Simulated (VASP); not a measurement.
# La3NO2 (P-3m1) in VASP: a series of runs

La3NO2 is run at these levels: PBE; tasks: single point.

Program: VASP 6.6.1. These are calculated values, not measurements. Logs are shortened: lines on timing, memory, paths and dates and some standing lists are left out, and cuts for length are marked.

### Step 1. The cell of the first run

Symmetry: P-3m1, No. 164, trigonal system. The conventional cell has a = 3.696 Å, b = 3.696 Å, c = 8.989 Å, α = 90.00°, β = 90.00°, γ = 120.00°. Within 3.4 Å of La (site symmetry 3m) lie 3 N at 2.60 Å and 3 O at 2.65 Å. La (site symmetry -3m) has 6 O at 2.58 Å within 3.4 Å. Within 3.4 Å of N (site symmetry -3m) lie 6 La at 2.60 Å. Within 3.4 Å of O (site symmetry 3m) lie 6 La at 2.58 to 2.65 Å.

The cell was generated, and may not be a known phase.

### Step 2. Single point, PBE

File INCAR:

```
PREC = Accurate ; ENCUT = 600
EDIFF = 1E-6 ; ISMEAR = 0
SIGMA = 0.2 ; LREAL = False
LASPH = True ; NELM = 200
ALGO = Normal ; ISIF = 2
LWAVE = False ; LCHARG = False
GGA = PE ; NBANDS = 34
GGA_COMPAT = False ; LMAXMIX = 6
```

File KPOINTS:

```
regular mesh
0
Gamma
  5 5 2
```

File POSCAR:

```
La3NO2
1.0
    3.6964169621      0.0000000000      0.0000000000
   -1.8482084810      3.2011909921      0.0000000000
    0.0000000000      0.0000000000      8.9892256179
La N O
3 1 2
Direct
    0.3333333333      0.6666666667      0.1646219237
    0.6666666667      0.3333333333      0.8353780763
    0.0000000000      0.0000000000      0.5000000000
    0.0000000000      0.0000000000      0.0000000000
    0.3333333333      0.6666666667      0.6610127573
    0.6666666667      0.3333333333      0.3389872427
```

Potentials or basis: VASP PAW PBE potentials, release 64 (La, N, O).

Command:

```console
> cat potpaw_PBE.64/La/POTCAR potpaw_PBE.64/N/POTCAR potpaw_PBE.64/O/POTCAR > POTCAR
> mpirun -np 1 vasp_std > vasp.out
```

OUTCAR:

```text
PREC = Accurate
   ENCUT = 600
   EDIFF = 1E-6
   ISMEAR = 0
   LREAL = False
   LASPH = True
   NELM = 200
   ISIF = 2
   GGA = PE

 ion  position               nearest neighbor table
   1  0.333  0.667  0.165-   4 2.60   4 2.60   4 2.60   6 2.65   6 2.65   6 2.65   2 3.65   2 3.65
                             2 3.65
   2  0.667  0.333  0.835-   4 2.60   4 2.60   4 2.60   5 2.65   5 2.65   5 2.65   1 3.65   1 3.65
                             1 3.65
   3  0.000  0.000  0.500-   5 2.58   6 2.58   5 2.58   6 2.58   6 2.58   5 2.58
   4  0.000  0.000  0.000-   1 2.60   2 2.60   1 2.60   2 2.60   2 2.60   1 2.60
   5  0.333  0.667  0.661-   3 2.58   3 2.58   3 2.58   2 2.65   2 2.65   2 2.65
   6  0.667  0.333  0.339-   3 2.58   3 2.58   3 2.58   1 2.65   1 2.65   1 2.65

  LATTYP: Found a hexagonal cell.
 ALAT       =     3.6964169621
 C/A-ratio  =     2.4318754378

  Lattice vectors:

 A1 = (   3.6964169621,   0.0000000000,   0.0000000000)
 A2 = (  -1.8482084810,   3.2011909921,   0.0000000000)
 A3 = (   0.0000000000,   0.0000000000,   8.9892256179)

Analysis of symmetry for initial positions (statically):
=====================================================================
 Subroutine PRICEL returns:
 Original cell was already a primitive cell.

 Routine SETGRP: Setting up the symmetry group for a
 hexagonal supercell.

 Subroutine GETGRP returns: Found 12 space group operations
 (whereof 12 operations were pure point group operations)
 out of a pool of 24 trial point group operations.

The static configuration has the point symmetry D_3d.

Analysis of symmetry for dynamics (positions and initial velocities):
=====================================================================
 Subroutine PRICEL returns:
 Original cell was already a primitive cell.

 Routine SETGRP: Setting up the symmetry group for a
 hexagonal supercell.

 Subroutine GETGRP returns: Found 12 space group operations
 (whereof 12 operations were pure point group operations)
 out of a pool of 24 trial point group operations.

The dynamic configuration has the point symmetry D_3d.

 Subroutine INISYM returns: Found 12 space group operations
 (whereof 12 operations are pure point group operations),
 and found     1 'primitive' translations

----------------------------------------------------------------------------------------

                                     Primitive cell

  volume of cell :     106.3689

  direct lattice vectors                    reciprocal lattice vectors
     3.696416962  0.000000000  0.000000000     0.270532251  0.156191868  0.000000000
    -1.848208481  3.201190992  0.000000000     0.000000000  0.312383735  0.000000000
     0.000000000  0.000000000  8.989225618     0.000000000  0.000000000  0.111244288

  length of vectors
     3.696416962  3.696416962  8.989225618     0.312383735  0.312383735  0.111244288

  position of ions in fractional coordinates (direct lattice)
     0.333333333  0.666666667  0.164621924
     0.666666667  0.333333333  0.835378076
     0.000000000  0.000000000  0.500000000
     0.000000000  0.000000000  0.000000000
     0.333333333  0.666666667  0.661012757
     0.666666667  0.333333333  0.338987243

  ion indices of the primitive-cell ions
   primitive index   ion index
                 1           1
                 2           2
                 3           3
                 4           4
                 5           5
                 6           6

----------------------------------------------------------------------------------------

 KPOINTS: regular mesh

Automatic generation of k-mesh.
 Grid dimensions read from file:
 generate k-points for:    5    5    2

 Generating k-lattice:

  Cartesian coordinates                     Fractional coordinates (reciprocal lattice)
     0.054106450  0.031238374  0.000000000     0.200000000 -0.000000000  0.000000000
     0.000000000  0.062476747  0.000000000     0.000000000  0.200000000  0.000000000
     0.000000000  0.000000000  0.055622144     0.000000000  0.000000000  0.500000000

  Length of vectors
     0.062476747  0.062476747  0.055622144

  Shift w.r.t. Gamma in fractional coordinates (k-lattice)
     0.000000000  0.000000000  0.000000000

 Subroutine IBZKPT returns following result:
 ===========================================

 Found     10 irreducible k-points:

 Following reciprocal coordinates:
            Coordinates               Weight
  0.000000  0.000000  0.000000      1.000000
  0.200000 -0.000000  0.000000      6.000000
  0.400000 -0.000000  0.000000      6.000000
  0.200000  0.200000  0.000000      6.000000
  0.400000  0.200000  0.000000      6.000000
  0.000000  0.000000  0.500000      1.000000
  0.200000 -0.000000  0.500000      6.000000
  0.400000 -0.000000  0.500000      6.000000
  0.200000  0.200000  0.500000      6.000000
  0.400000  0.200000  0.500000      6.000000
   k-points           NKPTS =     10   k-points in BZ     NKDIM =     10   number of bands    NBANDS=     34
   number of dos      NEDOS =    301   number of ions     NIONS =      6
   total plane-waves  NPLWV =  64800
   dimension x,y,z NGX =    30 NGY =   30 NGZ =   72
   dimension x,y,z NGXF=    60 NGYF=   60 NGZF=  144
   ions per type =               3   1   2
   NGX,Y,Z   is equivalent  to a cutoff of  13.49, 13.49, 13.32 a.u.
   NGXF,Y,Z  is equivalent  to a cutoff of  26.98, 26.98, 26.63 a.u.
 SYSTEM =  unknown system
   PREC   = accura    normal or accurate (medium, high low for compatibility)
   ISTART =      0    job   : 0-new  1-cont  2-samecut
   ICHARG =      2    charge: 1-file 2-atom 10-const
   ISPIN  =      1    spin polarized calculation?
   LNONCOLLINEAR =      F non collinear calculations
   LSORBIT =      F    spin-orbit coupling
   LASPH  =      T    aspherical Exc in radial PAW
   ENCUT  =  600.0 eV  44.10 Ry    6.64 a.u.   7.38  7.38 17.95*2*pi/ulx,y,z
   NELM   =    200;   NELMIN=  2; NELMDL= -5     # of ELM steps
   EDIFF  = 0.1E-05   stopping-criterion for ELM
   LREAL  =      F    real-space projection
   EDIFFG = 0.1E-04   stopping-criterion for IOM
   NSW    =      0    number of steps for IOM
   IBRION =     -1    ionic relax: 0-MD 1-quasi-New 2-CG
   NFREE  =      0    steps in history (QN), initial steepest desc. (CG)
   ISIF   =      2    stress and relaxation
   ISYM   =      2    0-nonsym 1-usesym 2-fastsym
   POTIM  = 0.5000    time-step for ionic-motion
   TEBEG  =    0.0;   TEEND  =   0.0 temperature during run
   PSTRESS=    0.0 pullay stress
   NELECT =      50.0000    total number of electrons
   NUPDOWN=      -1.0000    fix difference up-down
   EMIN   =  10.00;   EMAX   =-10.00  energy-range for DOS
   EFERMI =   0.00;   METHOD = LEGACY
   ISMEAR =     0;   SIGMA  =   0.20  broadening in eV -4-tet -1-fermi 0-gaus
   EFERMI_NEDOS =   21; number of points for ismear=-14 and -15
   IALGO  =     38    algorithm
   IMIX   =      4    mixing-type and parameters
     AMIX     =   0.40;   BMIX     =  1.00
     AMIX_MAG =   1.60;   BMIX_MAG =  1.00
  volume/ion in A,a.u.               =      17.73       119.64
  Fermi-wavevector in a.u.,A,eV,Ry     =   1.272897  2.405426 22.045064  1.620266
  Thomas-Fermi vector in A             =   2.405750
   LORBIT       =      0    0 simple, 1 ext, 2 COOP (PROOUT), +10 PAW based schemes
   GGA     = PE    functional components
   LHFCALC =     F    Hartree Fock is set to
   AEXX    =    0.0000 exact exchange contribution
   IVDW    =     0    specifies the selected vdW correction
   LEPSILON=     F    determine dielectric tensor
   LRPA    =     F    only Hartree local field effects (RPA)
 non-spin polarized calculation
 Gauss-broadening in eV      SIGMA  =   0.20
  energy-cutoff  :      600.00
  volume of cell :      106.37
 maximum number of plane-waves:      3593
 NGX is ok and might be reduce to    30
   NGX = 15   NGY = 15   NGZ = 35

 number of electron      49.9999999 magnetization

 Free energy of the ion-electron system (eV)
  ---------------------------------------------------
  ext. energy  EPLUGINS =         0.00000000
  ---------------------------------------------------
  free energy    TOTEN  =       -47.26767892 eV

  energy without entropy =      -47.17866132  energy(sigma->0) =      -47.22317012

 E-fermi :   9.8837     XC(G=0): -10.8649

 val. band max:        9.8683250776   @ k =   0.4000   0.2000   0.5000
 cond. band min:       9.9619181108   @ k =   0.2000   0.2000   0.5000
 fundamental gap:      0.0935930332
 Fermi energy:         9.8837265450

 k-point     1 :       0.0000    0.0000    0.0000
  band No.  band energies     occupation
      1     -22.9688      2.00000
      2     -22.5187      2.00000
      3     -22.3950      2.00000
      4      -9.9424      2.00000
      5      -9.2533      2.00000
      6      -6.8476      2.00000
[... 26 lines left out ...]
     33      11.8296      0.00000
     34      12.1059      0.00000

 k-point     2 :       0.2000   -0.0000    0.0000
  band No.  band energies     occupation
      1     -22.8955      2.00000
      2     -22.4528      2.00000
      3     -22.3454      2.00000
      4      -9.8026      2.00000
      5      -9.4431      2.00000
      6      -7.1664      2.00000
[... 26 lines left out ...]
     33      12.2028      0.00000
     34      12.2381      0.00000

 k-point     3 :       0.4000   -0.0000    0.0000
  band No.  band energies     occupation
      1     -22.7733      2.00000
      2     -22.3340      2.00000
      3     -22.2716      2.00000
      4      -9.9864      2.00000
      5      -9.4336      2.00000
      6      -7.4525      2.00000
[... 26 lines left out ...]
     33      12.2648      0.00000
     34      12.3072      0.00000

 k-point     4 :       0.2000    0.2000    0.0000
  band No.  band energies     occupation
      1     -22.7974      2.00000
      2     -22.3584      2.00000
      3     -22.2844      2.00000
      4      -9.7371      2.00000
      5      -9.6290      2.00000
      6      -7.3769      2.00000
[... 26 lines left out ...]
     33      12.2728      0.00000
     34      12.2842      0.00000

 k-point     5 :       0.4000    0.2000    0.0000
  band No.  band energies     occupation
      1     -22.7357      2.00000
      2     -22.2871      2.00000
      3     -22.2571      2.00000
      4      -9.9151      2.00000
      5      -9.5304      2.00000
      6      -7.3499      2.00000
[... 26 lines left out ...]
     33      12.0973      0.00000
     34      12.3464      0.00000

 k-point     6 :       0.0000    0.0000    0.5000
  band No.  band energies     occupation
      1     -22.9631      2.00000
      2     -22.5464      2.00000
      3     -22.3728      2.00000
      4     -10.0208      2.00000
      5      -9.1198      2.00000
      6      -6.9726      2.00000
[... 26 lines left out ...]
     33      12.1106      0.00000
     34      12.1643      0.00000

 k-point     7 :       0.2000   -0.0000    0.5000
  band No.  band energies     occupation
      1     -22.8921      2.00000
      2     -22.4716      2.00000
      3     -22.3299      2.00000
      4      -9.8290      2.00000
      5      -9.4143      2.00000
      6      -7.1632      2.00000
[... 26 lines left out ...]
     33      12.1623      0.00000
     34      12.2410      0.00000

 k-point     8 :       0.4000   -0.0000    0.5000
  band No.  band energies     occupation
      1     -22.7730      2.00000
      2     -22.3365      2.00000
      3     -22.2694      2.00000
      4     -10.0101      2.00000
      5      -9.3865      2.00000
      6      -7.4031      2.00000
[... 26 lines left out ...]
     33      12.2900      0.00000
     34      12.3209      0.00000

 k-point     9 :       0.2000    0.2000    0.5000
  band No.  band energies     occupation
      1     -22.7964      2.00000
      2     -22.3659      2.00000
      3     -22.2780      2.00000
      4      -9.7519      2.00000
      5      -9.6101      2.00000
      6      -7.3276      2.00000
[... 26 lines left out ...]
     33      12.2655      0.00000
     34      12.2948      0.00000

 k-point    10 :       0.4000    0.2000    0.5000
  band No.  band energies     occupation
      1     -22.7357      2.00000
      2     -22.2862      2.00000
      3     -22.2580      2.00000
      4      -9.9354      2.00000
      5      -9.5076      2.00000
      6      -7.4603      2.00000
[... 26 lines left out ...]
     33      12.2194      0.00000
     34      12.2751      0.00000

------------------------ aborting loop because EDIFF is reached ----------------------------------------

  FORCE on cell =-STRESS in cart. coord.  units (eV):
  Direction    XX          YY          ZZ          XY          YZ          ZX
  --------------------------------------------------------------------------------------
  -------------------------------------------------------------------------------------
  Total       -0.4342357     -0.4342357     -0.3862660     -0.0000000      0.0000000      0.0000000
  in kB       -6.5406554     -6.5406554     -5.8181144     -0.0000000      0.0000000      0.0000000
  external PRESSURE =      -6.2998084 kB  Pullay stress =       0.0000000 kB

 VOLUME and BASIS-vectors are now :
 -----------------------------------------------------------------------------
  energy-cutoff  :      600.00
  volume of cell :      106.37
      direct lattice vectors                 reciprocal lattice vectors
     3.696416962  0.000000000  0.000000000     0.270532251  0.156191868  0.000000000
    -1.848208481  3.201190992  0.000000000     0.000000000  0.312383735  0.000000000
     0.000000000  0.000000000  8.989225618     0.000000000  0.000000000  0.111244288

 POSITION                                       TOTAL-FORCE (eV/Angst)
 -----------------------------------------------------------------------------------
     -0.00000      2.13413      1.47982        -0.000000      0.000000     -0.043518
      1.84821      1.06706      7.50940         0.000000      0.000000      0.043518
      0.00000      0.00000      4.49461        -0.000000      0.000000      0.000000
      0.00000      0.00000      0.00000        -0.000000      0.000000      0.000000
     -0.00000      2.13413      5.94199         0.000000      0.000000     -0.054306
      1.84821      1.06706      3.04723        -0.000000     -0.000000      0.054306
 -----------------------------------------------------------------------------------
    total drift:                               -0.000000      0.000000      0.000000

  FREE ENERGIE OF THE ION-ELECTRON SYSTEM (eV)
  ---------------------------------------------------
  free  energy   TOTEN  =       -47.2676789156 eV

  energy  without entropy=      -47.1786613211  energy(sigma->0) =      -47.22317012
```

Run time: 83 s. Hardware: 1 thread of Intel Xeon (Emerald Rapids), shared host; peak memory 0.27 GiB.

What came out:

| Quantity | Value |
| --- | --- |
| Free energy | -47.2677 eV |
| Pressure | -0.6 GPa |
| Largest force | 0.054 eV/Å |
| Band gap on the k mesh | zero (bands 25 and 26 overlap by 1.29 eV) |

Forces in eV/Å, atoms in the order of the input:
```
La   0.000  0.000 -0.044
La   0.000  0.000  0.044
La   0.000  0.000  0.000
N    0.000  0.000  0.000
O    0.000  0.000 -0.054
O    0.000  0.000  0.054
```

Caveat: the k points lie up to 0.39 Å⁻¹ apart, too coarse for converged energies and pressures of a metal; spin-orbit coupling is left out, which moves the levels of the heavy elements.

[end of part 1 of 2]

The gap in the log of VASP goes by the Fermi energy; the results here count the filled bands.